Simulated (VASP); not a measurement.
Set up this calculation in VASP 6.6.1, as the native input.

| Item | Value |
| --- | --- |
| Task | single point |
| Functional | PBE |
| Potentials or basis | VASP PAW PBE potentials, release 64 (Ba_sv, Co) |
| Cutoff | 600 eV |
| k mesh | 7 × 7 × 4 |
| Occupations | fermi-dirac, width 0.1 eV |
| Spin | no spin polarisation |
| Dipole correction | no |
| Further INCAR settings | ALGO = Normal; EDIFF = 1e-06; NBANDS = 16 |

The structure of BaCo lies in POSCAR:

```
BaCo
1.0
    0.4730181863      1.4219386610      2.8603200957
    0.3056857406     -3.2022639313     -0.2813375448
    5.1150435988      0.5882881167     -1.1383405193
Ba Co
1 1
Direct
    0.0000000000      0.0000000000      0.0000000000
    0.3333330000      0.6666670000      0.5000000000
```

These files were run (other wordings do the same):

INCAR

```
PREC = Accurate
ENCUT = 600
EDIFF = 1E-6
ISMEAR = -1
SIGMA = 0.1
LREAL = F
LASPH = T
NELM = 120
ALGO = Normal
ISIF = 2
LWAVE = F
LCHARG = T
GGA = PE
LELF = T
LVHAR = T
NBANDS = 16
GGA_COMPAT = F
```

KPOINTS

```
Automatic mesh
0
Gamma
  7 7 4
```

Potentials or basis: VASP PAW PBE potentials, release 64 (Ba_sv, Co).

The run is started by

```bash
$ cat potpaw_PBE.64/Ba_sv/POTCAR potpaw_PBE.64/Co/POTCAR > POTCAR
$ mpirun -np 1 vasp_std > vasp.out
```

Results of the run:

| Item | Value |
| --- | --- |
| Pressure | 2.4 GPa |
| Band gap on the k mesh | zero (an odd number of electrons rules out a gap without spin polarisation) |

Caveat: spin-orbit coupling is left out, which moves the levels of the heavy elements; the run has no spin polarisation.

Wall time 15 s on 1 thread of Intel(R) Xeon(R) 6975P-C (Granite Rapids), on a shared host, peak memory 0.18 GiB.
